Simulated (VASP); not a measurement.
Write the native input for VASP 6.6.1 that does the following.

```
Task                   : single point
Functional             : PBE
Potentials or basis    : VASP PAW PBE potentials, release 64 (Hf_pv, C)
Cutoff                 : 600 eV
k mesh                 : 6 × 6 × 6
Occupations            : gaussian, width 0.1 eV
Spin                   : no spin polarisation
Dipole correction      : no
Further INCAR settings : ALGO = Normal; EDIFF = 1e-06; NBANDS = 14
```

The structure of HfC lies in POSCAR:

```
HfC
1.0
    0.0000000000      2.3250013489      2.3250013489
    2.3250013489      0.0000000000      2.3250013489
    2.3250013489      2.3250013489      0.0000000000
Hf C
1 1
Direct
    0.5000000000      0.5000000000      0.5000000000
    0.0000000000      0.0000000000      0.0000000000
```

One way to write it, as run:

INCAR

```
SYSTEM = HfC
ALGO = Normal
EDIFF = 1E-6
ENCUT = 600
GGA = PE
GGA_COMPAT = .FALSE.
ISIF = 2
ISMEAR = 0
LASPH = .TRUE.
LCHARG = .TRUE.
LELF = .TRUE.
LREAL = .FALSE.
LVHAR = .TRUE.
LWAVE = .FALSE.
NBANDS = 14
NELM = 120
PREC = Accurate
SIGMA = 0.1
```

KPOINTS

```
k-points
0
G
  6 6 6
  0 0 0
```

Potentials or basis: VASP PAW PBE potentials, release 64 (Hf_pv, C).

The run is started by

```console
$ cat potpaw_PBE.64/Hf_pv/POTCAR potpaw_PBE.64/C/POTCAR > POTCAR
$ mpirun -np 1 vasp_std > vasp.out
```

Results of the run:

```json
{
 "Pressure": "-0.5 GPa",
 "Band gap on the k mesh": "zero (bands 7 and 8 overlap by 1.36 eV)"
}
```

Caveat: the k points lie up to 0.39 Å⁻¹ apart, too coarse for converged energies and pressures of a metal; spin-orbit coupling is left out, which moves the levels of the heavy elements.

Wall time 9 s on 1 thread of Intel Xeon 8481C, with other jobs on the host, peak memory 0.16 GiB.
